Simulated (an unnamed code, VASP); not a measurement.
# Two plane-wave programs on PbSe

File INCAR:

```
PREC     = Accurate       # precision mode
ENCUT    = 520            # plane-wave cutoff, eV
EDIFF    = 1E-6           # SCF threshold, eV
ISMEAR   = 0              # smearing method
SIGMA    = 0.1            # smearing width, eV
LREAL    = F              # projectors in reciprocal space
LASPH    = T              # aspherical terms in the spheres
NELM     = 60             # most SCF steps
ALGO     = Normal         # electronic algorithm
ISIF     = 2              # what is computed and relaxed
LWAVE    = F              # write WAVECAR
LCHARG   = F              # write CHGCAR
GGA      = PE             # functional
NBANDS   = 17             # bands
```

Contents of KPOINTS:

```
regular mesh
0
Gamma
  4 4 4
```

Contents of POSCAR:

```
PbSe
1.0
    4.1805736826      0.0000000000      0.0000000000
    0.2548532587      4.2059181244      0.0000000000
    0.8274232770      1.6311692017      3.8012302324
Pb Se
1 1
Direct
    0.3108415604      0.2992525964      0.2664043375
    0.9391584396      0.9507474036      0.9835956625
```

Input for the unnamed code:

```yaml
crystal:
  lattice:
    - [4.1805736826, 0.0, 0.0]
    - [0.2548532587, 4.2059181244, 0.0]
    - [0.827423277, 1.6311692017, 3.8012302324]
  atoms:
    - { symbol: Pb, position: [0.3108415604, 0.2992525964, 0.2664043375] }
    - { symbol: Se, position: [0.9391584396, 0.9507474036, 0.9835956625] }
basis:
  ecutwfc: 420
kpoints:
  mp_grid: { grid: [4, 4, 4] }
hamiltonian:
  xc: pbe
scf:
  occupations: { method: gaussian, width: 0.1 }
  lower_state_search: "off"
output:
  forces: true
  stress: true
  eigenvalues: true
```

Change from the starting cell: the structure that the rattled cell fell into.

Alike in both runs: task single point; functional PBE; k mesh 4 × 4 × 4; occupations gaussian, width 0.1 eV; no spin polarisation.

|  | VASP | unnamed code |
| --- | --- | --- |
| version | VASP 6.6.1 | unnamed code |
| potentials or method | VASP PAW PBE potentials, release 64 (Pb_d, Se) | scalar-relativistic, plane waves, PAW |
| plane-wave cutoff (eV) | 520 | 420 |
| valence electrons in the cell | 20 | 30 |

|  | VASP | unnamed code | unnamed code less VASP |
| --- | --- | --- | --- |
| gap on the k mesh at the Fermi level (eV) | 1.49 | 1.49 | -0.001 |
| least direct gap on the mesh (eV) | 2.02 | 2.02 | +0.002 |
| pressure (GPa) | -0.1 | -0.1 | +0.01 |
| traceless stress, the component that is largest in VASP (GPa) | 0.36 | 0.36 | -0.004 |
| rms of the force components (eV/Å) | 0.024 | 0.024 | +0.0007 |

Atom by atom the forces differ by 0.004 eV/Å (rms over components). VASP's potentials hold 20 valence electrons a cell and the unnamed code's 30, so a difference there can come from the potentials and not from the codes.

Spin-orbit coupling is off throughout.

How long it took:

|  | unnamed code | VASP |
| --- | --- | --- |
| wall time | 3.2 s | not given |
| run on | 1 thread | 1 core |
| processor | Arm Neoverse V2 | Intel Xeon Platinum 8259CL (Skylake/Cascade Lake) |
| launch command | `dft run input.yaml --threads 1 --pin off --max-ram 2048MiB --backend cpu --events-out ev --progress --plain --runs-dir out` | `mpirun -np 1 vasp_std > vasp.out` |

Each time is that of a single run on a shared host, so it is rough. A time includes anything else that the run computed. The unnamed code was a development build. These times show the scale of the cost.
